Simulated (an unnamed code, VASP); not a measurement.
Two plane-wave programs on SnGe3Te4

```
Sn Ge Te
1.0
     4.30472    2.48533    3.73375
    -4.30472    2.48533    3.73375
     0.00000   -4.97067    3.73375
Sn Ge Te
1 3 4
Direct
  0.50867 0.50867 0.50867
  0.98927 0.49024 0.98927
  0.49024 0.98927 0.98927
  0.98927 0.98927 0.49024
  0.52933 0.02072 0.52933
  0.02072 0.52933 0.52933
  0.02719 0.02719 0.02719
  0.52933 0.52933 0.02072
```

Alike in both runs: functional PBE; k mesh 6 × 6 × 6; occupations gaussian, width 0.01 eV; no spin polarisation.

The unnamed code relaxed the structure, and its values are those at the end. VASP's run is a single point on that final structure, the one shown.

```csv
,VASP,unnamed code
version,VASP 6.6.1,unnamed code
potentials or method,"VASP PAW PBE potentials, release 64 (Sn_d, Ge_d, Te)","scalar-relativistic, plane waves, PAW"
plane-wave cutoff (eV),520,420
valence electrons in the cell,80,120
```

VASP gave:

```
gap on the k mesh at the Fermi level (eV) : 0.14
least direct gap on the mesh (eV)         : 0.14
pressure (GPa)                            : 0.0
rms of the force components (eV/Å)        : 0.006
```

Problem. Estimate the unnamed code's values.

Solution. gap on the k mesh at the Fermi level (eV): 0.14; least direct gap on the mesh (eV): 0.14; pressure (GPa): 0.0; rms of the force components (eV/Å): 0.002.

The functional is the same, so the differences come from potentials, cutoffs and numerics. VASP's potentials hold 80 valence electrons a cell and the unnamed code's 120, so a difference there can come from the potentials and not from the codes.

Neither program's run includes spin-orbit coupling.

Cost of the runs:

|  | unnamed code | VASP |
| --- | --- | --- |
| wall time | 30 s | not given |
| run on | 4 threads | 1 core |
| processor | Arm Neoverse V2 | Intel Xeon 6975P-C (Granite Rapids) |
| launch command | `dft run input.yaml --threads 4 --pin off --max-ram 8192MiB --backend cpu --events-out ev --progress --plain --runs-dir out` | `mpirun -np 1 vasp_std > vasp.out` |

Each time is that of a single run on a host shared with other jobs, which can slow it. The unnamed code's time covers its whole relaxation, of 2 steps. The unnamed code was a development build.
